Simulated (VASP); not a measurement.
## AgB2: single point with r2SCAN

AgB2:

```
Ag B
1.0
     3.00000    0.00000    0.00000
    -1.50000    2.59808    0.00000
     0.00000    0.00000    3.24000
Ag B
1 2
Direct
  0.00000 0.00000 0.00000
  0.33333 0.66667 0.50000
  0.66667 0.33333 0.50000
```

```yaml
Program: VASP 6.6.1
Task: single point
Functional: r2SCAN
Potentials_or_basis: VASP PAW PBE potentials, release 64 (Ag, B)
Cutoff: 550 eV
k_mesh: 9 × 9 × 6
Occupations: gaussian, width 0.1 eV
Spin: no spin polarisation
Dipole_correction: no
Further_INCAR_settings: ALGO = Normal; EDIFF = 1e-06; NBANDS = 16
```

```
Pressure               : 54.0 GPa
Band gap on the k mesh : zero (an odd number of electrons rules out a gap without spin polarisation)
```

Stress tensor (GPa, compression positive):
```
41.53  0.00  0.00
 0.00 41.53  0.00
 0.00  0.00 78.91
```

Levels at points of the mesh, in eV from the Fermi level:
```tsv
k point	band 5	band 6	band 7	band 8	band 9	band 10	band 11	band 12
(0.00, 0.00, 0.00)	-5.24	-5.24	-3.30	1.13	1.13	5.93	5.93	6.12
(0.00, 0.00, 0.50)	-6.01	-6.01	-4.96	-0.25	-0.25	7.39	9.54	9.54
```

It took 53 s on 1 thread of Intel(R) Xeon(R) Processor (Emerald Rapids) (shared host), peak memory 0.16 GiB.

Caveat: the stress differs along the axes, from 42 to 79 GPa; the PAW data sets were made with another functional, which shifts forces and pressure a little; an odd number of electrons without spin polarisation forces a metal; a magnetic or distorted state may lie lower.
